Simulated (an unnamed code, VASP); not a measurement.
**Na2C3: VASP beside the unnamed code**

```
Na C
1.0
     5.42297    0.00000    0.00000
    -2.71148    4.69643    0.00000
     0.00000    0.00000    4.28099
Na C
2 3
Direct
  0.33333 0.66667 0.41632
  0.66667 0.33333 0.58368
  0.15153 0.00000 0.50000
  0.00000 0.15153 0.50000
  0.84847 0.84847 0.50000
```

Alike in both runs: task relaxation of cell and atoms; functional PBE; k mesh 6 × 6 × 6; occupations gaussian, width 0.02 eV; no spin polarisation.

|  | VASP | unnamed code |
| --- | --- | --- |
| version | VASP 6.6.1 | unnamed code |
| potentials or method | VASP PAW PBE potentials, release 64 (Na_sv, C) | scalar-relativistic, plane waves, PAW |
| plane-wave cutoff (eV) | 1130 | 420 |
| valence electrons in the cell | 30 | 30 |

VASP gave:

```
gap on the k mesh at the Fermi level, each at its own relaxed structure (eV)  : 2.02
relaxed volume (Å³/atom)                                                      : 22.26
relaxed length of the cell vector where the two differ most in proportion (Å) : 4.375
```

Task: Estimate the unnamed code's values.

Result: gap on the k mesh at the Fermi level, each at its own relaxed structure (eV): 2.46; relaxed volume (Å³/atom): 28.47; relaxed length of the cell vector where the two differ most in proportion (Å): 5.491.

One of these differences is far larger than is usual between the two programs; its cause wasn't traced.

Run times:

|  | VASP | unnamed code |
| --- | --- | --- |
| wall time | not given | 182 s |
| run on | 1 core | 1 thread |
| processor | AMD EPYC 9R45 (Zen 5) | Arm Neoverse V1 |
| launch command | `mpirun -np 1 vasp_std > vasp.out` | `dft run input.yaml --threads 1 --pin off --max-ram 2560MiB --backend cpu --events-out ev --progress --plain --runs-dir out` |

Each time is that of a single run on a host shared with other jobs, which can slow it. The unnamed code's time covers its whole relaxation, of 20 steps. The unnamed code was a development build. These times show the scale of the cost.
